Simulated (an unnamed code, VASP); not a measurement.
**One calculation of ZrO2, two programs**

```
Zr O
1.0
     5.18280    0.00000    0.00000
     0.00000    5.23675    0.00000
    -0.85338    0.00000    5.28996
Zr O
4 8
Cartesian
  0.8264 2.4105 3.7506
  3.0763 5.0289 4.1844
  3.5030 2.8263 1.5394
  1.2531 0.2079 1.1056
  -0.3625 0.8824 4.4769
  4.2653 3.5008 3.4580
  4.6919 4.3544 0.8131
  0.0642 1.7360 1.8319
  1.4915 3.8967 5.1799
  2.4113 1.2783 2.7550
  2.8380 1.3401 0.1100
  1.9181 3.9585 2.5349
```

Alike in both runs: task single point; functional SVWN5; k mesh 5 × 5 × 5; occupations fermi-dirac, width 0.05 eV; no spin polarisation.

```csv
,VASP,unnamed code
version,VASP 6.6.1,unnamed code
potentials or method,"VASP PAW PBE potentials, release 64 (Zr_sv, O)",unnamed-code PAW
plane-wave cutoff (eV),600,420
valence electrons in the cell,96,96
```

The unnamed code gave:

| Property | Result |
| --- | --- |
| gap on the k mesh at the Fermi level (eV) | 3.51 |
| least direct gap on the mesh (eV) | 3.56 |
| pressure (GPa) | -11.4 |
| traceless stress, the component that is largest in VASP (GPa) | -1.26 |
| rms of the force components (eV/Å) | 0.104 |

**Question.** What did VASP give for the same quantities?

**Answer.** gap on the k mesh at the Fermi level (eV): 3.50; least direct gap on the mesh (eV): 3.56; pressure (GPa): -10.9; traceless stress, the component that is largest in VASP (GPa): -1.21; rms of the force components (eV/Å): 0.096.

VASP's potentials were made for PBE, not for SVWN5. Atom by atom the forces differ by 0.010 eV/Å (rms over components). The functional is the same, so the differences come from potentials, cutoffs and numerics.

Noted on the unnamed code's run: odd divisions of the mesh miss points on the zone boundary, where band edges often lie, so the gap on the mesh can be too wide.

Time and hardware:

- unnamed code: 8.4 s of wall time on 2 threads of an Arm Neoverse V2, started by `dft run input.yaml --threads 2 --pin off --max-ram 5120MiB --backend cpu --events-out ev --progress --plain --runs-dir out`.

Each time is that of a single run on a host shared with other jobs, which can slow it. A time includes anything else that the run computed. The unnamed code was a development build.
